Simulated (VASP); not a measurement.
Here is a VASP 6.6.1 calculation.

Contents of INCAR:

```
SYSTEM = CuAu
PREC = Accurate
ENCUT = 600
EDIFF = 1E-6
ISMEAR = 1
SIGMA = 0.15
LREAL = .FALSE.
LASPH = .TRUE.
NELM = 120
ALGO = Normal
ISIF = 2
LWAVE = .FALSE.
LCHARG = .FALSE.
GGA = CA
NBANDS = 18
GGA_COMPAT = .FALSE.
```

KPOINTS

```
Automatic mesh
0
G
  4 4 3
  0 0 0
```

Contents of POSCAR:

```
CuAu
1.0
    3.1434313218      0.0000000000      0.0000000000
    0.0000000000      3.1434313218      0.0000000000
    0.0000000000      0.0000000000      2.7665392068
Cu Au
1 1
Direct
    0.5000000000      0.5000000000      0.5000000000
    0.0000000000      0.0000000000      0.0000000000
```

Potentials or basis: VASP PAW LDA potentials, release 64 (Cu, Au).

Launch:

```sh
$ cat potpaw_LDA.64/Cu/POTCAR potpaw_LDA.64/Au/POTCAR > POTCAR
$ mpirun -np 1 vasp_std > vasp.out
```

(1) What does it give for the pressure?

(2) What does it give for the band gap on the k mesh?

Results:

(1) 0.6 GPa.

(2) zero (bands 11 and 12 overlap by 4.97 eV).

Caveat: the k points lie up to 0.76 Å⁻¹ apart, too coarse for converged energies and pressures of a metal; spin-orbit coupling is left out, which moves the levels of the heavy elements.

Cost: the LDA single point behind this (2 atoms in its input) took 8.5 s of wall time on one MPI rank of Intel Xeon 8481C. The host was shared, so the time is rough.
